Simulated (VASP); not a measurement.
**Mn4O3: single point with PBE**

The system is Mn4O3.

```
Mn O
1.0
     4.44000    0.00000    0.00000
     0.00000    4.44000    0.00000
     0.00000    0.00000    4.44000
Mn O
4 3
Direct
  0.00112 0.00760 0.00329
  0.00334 0.50195 0.50115
  0.50206 0.99999 0.49791
  0.49741 0.49664 0.00102
  0.50201 0.50528 0.50185
  0.00117 0.00234 0.50030
  0.99459 0.50355 0.99893
```

```yaml
Program: VASP 6.6.1
Task: single point
Functional: PBE
Potentials_or_basis: VASP PAW PBE potentials, release 64 (Mn_pv, O)
Cutoff: 600 eV
k_mesh: 2 × 2 × 2
Occupations: gaussian, width 0.05 eV
Spin: no spin polarisation
Dipole_correction: no
Further_INCAR_settings: ALGO = Normal; EDIFF = 1e-06; NBANDS = 44
```

```
Pressure               : -37.4 GPa
Largest force          : 0.344 eV/Å
Band gap on the k mesh : zero (bands 35 and 36 overlap by 0.20 eV)
```

Forces in eV/Å, atoms in the order of the input:
```
Mn   0.045  0.275  0.202
Mn   0.130 -0.103  0.031
Mn   0.034 -0.234 -0.043
Mn   0.127 -0.109 -0.020
O   -0.064  0.322  0.036
O   -0.095  0.041 -0.169
O   -0.178 -0.192 -0.038
```

Stress tensor (GPa, compression positive):
```
-37.43  -0.06  -0.01
 -0.06 -37.52  -0.01
 -0.01  -0.01 -37.37
```

Levels at points of the mesh, in eV from the Fermi level:
```tsv
k point	band 32	band 33	band 34	band 35	band 36	band 37	band 38	band 39	band 40	band 41
(0.00, 0.00, 0.00)	-0.41	-0.40	-0.03	0.16	0.17	0.27	0.27	0.28	0.28	0.28
(0.50, 0.00, 0.00)	-0.28	-0.26	-0.14	-0.13	-0.03	0.07	0.08	0.19	0.27	0.28
(0.00, 0.50, 0.00)	-0.29	-0.26	-0.14	-0.13	-0.04	0.07	0.08	0.19	0.27	0.28
(0.00, 0.00, 0.50)	-0.29	-0.26	-0.15	-0.14	-0.04	0.07	0.07	0.20	0.27	0.28
(0.50, 0.50, 0.00)	-0.16	-0.13	-0.07	-0.03	-0.02	0.04	0.13	0.13	0.35	0.86
(0.00, 0.50, 0.50)	-0.19	-0.15	-0.08	-0.03	-0.02	0.04	0.13	0.13	0.34	0.86
(0.50, 0.00, 0.50)	-0.17	-0.15	-0.08	-0.05	-0.02	0.04	0.13	0.15	0.34	0.87
(0.50, 0.50, 0.50)	-0.01	0.00	0.09	0.09	0.10	0.13	0.81	0.81	0.81	1.84
```

Wall time 64 s on 1 thread of Intel Xeon 8481C (shared host), peak memory 0.21 GiB.

Caveat: the k points lie up to 0.71 Å⁻¹ apart; the run has no spin polarisation. With open d or f shells a metallic result of PBE can be an artefact of self-interaction; +U or a hybrid may open a gap.
